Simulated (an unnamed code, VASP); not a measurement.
**One calculation of TaN, two programs**

The input INCAR:

```
SYSTEM = TaN
  PREC = Accurate
  ENCUT = 520
  EDIFF = 1E-6
  ISMEAR = 0
  SIGMA = 0.15
  LREAL = .False.
  LASPH = .True.
  NELM = 80
  ALGO = Normal
  ISIF = 2
  LWAVE = .False.
  LCHARG = .False.
  GGA = PE
  NBANDS = 24
```

The input KPOINTS:

```
regular mesh
0
Gamma
  15 15 8
  0 0 0
```

Contents of POSCAR:

```
TaN
1.0
    3.2701449688      0.0000000000      0.0000000000
   -1.6350724844      2.8320286170      0.0000000000
    0.0000000000      0.0000000000      5.6449359399
Ta N
2 2
Direct
    0.3333333333      0.6666666667      0.0304880884
    0.6666666667      0.3333333333      0.5304880884
    0.3333333333      0.6666666667      0.3545119116
    0.6666666667      0.3333333333      0.8545119116
```

Input for the unnamed code:

```yaml
crystal:
  lattice:
    - [3.2701449688, 0.0, 0.0]
    - [-1.6350724844, 2.832028617, 0.0]
    - [0.0, 0.0, 5.6449359399]
  atoms:
    - { symbol: Ta, position: [0.3333333333, 0.6666666667, 0.0304880884] }
    - { symbol: Ta, position: [0.6666666667, 0.3333333333, 0.5304880884] }
    - { symbol: "N", position: [0.3333333333, 0.6666666667, 0.3545119116] }
    - { symbol: "N", position: [0.6666666667, 0.3333333333, 0.8545119116] }
basis:
  ecutwfc: 520.0
kpoints:
  mp_grid: { grid: [15, 15, 8] }
hamiltonian:
  xc: pbe
  pseudopotentials: { kind: paw, paw: { folder: soft_1 } }
scf:
  occupations: { method: gaussian, width: 0.15 }
output:
  forces: true
  stress: true
  eigenvalues: true
```

Change from the starting cell: strain +e along x and -e along y +0.0000, strain +e along z and -e/2 along x and y -0.0750.

Alike in both runs: task single point; functional PBE; k mesh 15 × 15 × 8; occupations gaussian, width 0.15 eV; no spin polarisation.

|  | VASP | unnamed code |
| --- | --- | --- |
| version | VASP 6.6.1 | unnamed code |
| potentials or method | VASP PAW PBE potentials, release 64 (Ta_pv, N) | scalar-relativistic, plane waves, PAW |
| plane-wave cutoff (eV) | 520 | 520 |
| valence electrons in the cell | 32 | 36 |

|  | VASP | unnamed code | unnamed code less VASP |
| --- | --- | --- | --- |
| gap on the k mesh at the Fermi level (eV) | none | none | - |
| pressure (GPa) | 13.1 | 12.2 | -0.94 |
| traceless stress, the component that is largest in VASP (GPa) | 37.13 | 36.06 | -1.078 |
| rms of the force components (eV/Å) | 1.962 | 1.889 | -0.0729 |

Atom by atom the forces differ by 0.073 eV/Å (rms over components). A gap of «none» marks a metal or a gap that the smearing closes. The functional is the same, so the differences come from potentials, cutoffs and numerics. VASP's potentials hold 32 valence electrons a cell and the unnamed code's 36, so a difference there can come from the potentials and not from the codes.

Spin-orbit coupling is off throughout.

Cost of the runs:

- unnamed code: 18 s of wall time on 2 threads of an Arm Neoverse N1, started by `dft run input.yaml --threads 2 --pin off --max-ram 4096MiB --backend cpu --events-out ev --progress --plain --runs-dir out`.

Each time is that of a single run on a shared host, so it is rough. A run may also have computed things that aren't shown. The unnamed code was a development build.
